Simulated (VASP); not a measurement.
Input of a VASP 6.6.1 run:

The input POSCAR:

```
W
1.0
   -1.5413625128      1.5413625128      1.5413625128
    1.5413625128     -1.5413625128      1.5413625128
    1.5413625128      1.5413625128     -1.5413625128
W
1
Direct
    0.0000000000      0.0000000000      0.0000000000
```

File INCAR.step1:

```
SYSTEM = W
ALGO = Normal ; EDIFF = 1E-4
ENCUT = 520 ; GGA = PE
ISMEAR = -1 ; LASPH = .True.
LCHARG = .False. ; LREAL = .False.
LWAVE = .True. ; NBANDS = 13
NELM = 60 ; PREC = Accurate
SIGMA = 0.1
```

File INCAR.step2:

```
SYSTEM = W
ALGO = Normal ; EDIFF = 1E-6
ENCUT = 520 ; ISIF = 2
ISMEAR = -1 ; ISTART = 1
LASPH = .True. ; LCHARG = .True.
LELF = .True. ; LMIXTAU = .True.
LREAL = .False. ; LVHAR = .True.
LWAVE = .False. ; METAGGA = R2SCAN
NBANDS = 13 ; NELM = 60
PREC = Accurate ; SIGMA = 0.1
```

The input KPOINTS:

```
k-points
0
Gamma
  23 23 23
  0 0 0
```

Potentials or basis: VASP PAW PBE potentials, release 64 (W_sv).

Command:

```bash
$ cat potpaw_PBE.64/W_sv/POTCAR > POTCAR
$ cp INCAR.step1 INCAR
$ mpirun -np 1 vasp_std > vasp.out
$ cp INCAR.step2 INCAR
$ mpirun -np 1 vasp_std > vasp.out
```

**Question.** What does it give for the band gap on the k mesh?

**Answer.** Zero (bands 7 and 8 overlap by 7.08 eV).

**Question.** Predict the pressure.

**Answer.** 33.0 GPa.

Caveat: the cell stands under pressure; the PAW data sets were made with another functional, which shifts forces and pressure a little; spin-orbit coupling is left out, which moves the levels of the heavy elements.

Cost: the r2SCAN single point behind this needed 3.1 min of wall time on one MPI rank of Intel Xeon 8481C. The host was shared with other jobs.
